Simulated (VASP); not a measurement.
## Cd: relaxation of cell and atoms with PBE

Crystal: Cd.

```
Cd
1.0
     2.96251    0.00000    0.00000
    -1.48126    2.56561    0.00000
     0.00000    0.00000    2.78476
Cd
1
Direct
  0.00000 0.00000 0.00000
```

This isn't the form of Cd at room conditions, which is hcp.

* Program: VASP 6.6.1
* Task: relaxation of cell and atoms
* Functional: PBE
* Potentials or basis: VASP PAW PBE potentials, release 64 (Cd)
* Cutoff: 600 eV
* k mesh: 15 × 15 × 14
* Occupations: fermi-dirac, width 0.05 eV
* Spin: no spin polarisation
* Target pressure: 6.1 GPa
* Dipole correction: no
* Further INCAR settings: ALGO = Normal; EDIFF = 1e-06; IBRION = 2; EDIFFG = -0.005; NSW = 60; ISIF = 3

| Property | Result |
| --- | --- |
| Relaxed volume | 22.36 Å³/atom |
| Relaxed cell | a = 2.949 Å, b = 2.949 Å, c = 2.967 Å, α = 90.00°, β = 90.00°, γ = 120.00° |
| Space group after relaxing (to 0.1 Å) | P6/mmm (No. 191) |
| Energy change on relaxing (the run minimises the enthalpy) | -80.4 meV/atom |
| Ionic steps | 9 |
| Pressure after relaxing | 6.1 GPa |
| Band gap on the k mesh | zero (bands 6 and 7 overlap by 6.58 eV) |

The path:
```
step  energy change (eV)  largest force (eV/Å)  pressure (GPa)  volume (Å³)
   1              0.0000                0.0000           10.60        21.17
   2             -0.1008                0.0000            4.25        23.02
   3             -0.0868                0.0000            5.37        22.61
   4             -0.0879                0.0000            5.30        22.64
   5             -0.0806                0.0000            6.01        22.37
   6             -0.0759                0.0000            6.42        22.24
   7             -0.0762                0.0000            6.39        22.25
   8             -0.0802                0.0000            6.12        22.35
   9             -0.0804                0.0000            6.10        22.36
```

Final structure:
```yaml
crystal:
  lattice:
    - [2.94948, 0.00000, 0.00000]
    - [-1.47474, 2.55433, 0.00000]
    - [0.00000, 0.00000, 2.96731]
  atoms:
    - { symbol: Cd, position: [0.00000, 0.00000, 0.00000] }
```

Levels at points of the mesh, in eV from the Fermi level:
| k point | band 4 | band 5 | band 6 | band 7 | band 8 | band 9 |
| --- | --- | --- | --- | --- | --- | --- |
| (0.00, 0.00, 0.00) | -8.59 | -8.30 | -8.30 | 8.90 | 13.15 | 15.10 |
| (0.00, 0.00, 0.50) | -8.66 | -8.66 | -3.48 | -2.98 | 17.23 | 18.68 |

Run time: 57 s on 1 thread of Intel(R) Xeon(R) 6975P-C (Granite Rapids) (shared host), peak memory 0.19 GiB.

Caveat: the cell is relaxed towards a set pressure, so the run minimises the enthalpy, not the energy.
